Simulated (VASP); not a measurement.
Runs of VASP 6.6.1 on AgI. The structure is that of space group F-43m (No. 216), or close to it. The cells are those of the table. 

```tsv
cell	gap on the mesh (eV)	pressure (GPa)
a = 4.499 Å, angles 60.0°, 2 atoms	1.20	(b)
a = 4.561, b = 4.561, c = 4.584 Å, angles 59.8, 59.8, 59.7°, 2 atoms	1.18	0.0
a = 4.561 Å, angles 60.0°, 2 atoms	1.20	0.0
a = 4.591 Å, angles 60.0°, 2 atoms	1.20	-0.7
a = 4.621 Å, angles 60.0°, 2 atoms	1.21	(a)
```

Alike in all rows: level PBEsol; potentials or basis VASP PAW PBE potentials, release 64 (Ag, I); no spin polarisation; k mesh 8 × 8 × 8; cutoff (eV) 500; smearing gaussian 0.05 eV.

Question: Fill in the values left out.

Answer: (a) -1.2; (b) 1.5.

Caveats: the PAW data sets were made with another functional, which shifts forces and pressure a little; spin-orbit coupling is left out, which moves the levels of the heavy elements.

A k mesh can miss the band edges, and the runs leave out spin-orbit coupling on Ag, I.

Timing: 5 timed runs behind this (PBEsol single point; inputs of 2 atoms) needed 22 to 61 s of wall time each (median 22 s), on one MPI rank of AMD EPYC 9R45 (Zen 5). Launch command: `mpirun -np 1 vasp_std > vasp.out`. The hosts were shared, so the times are rough.
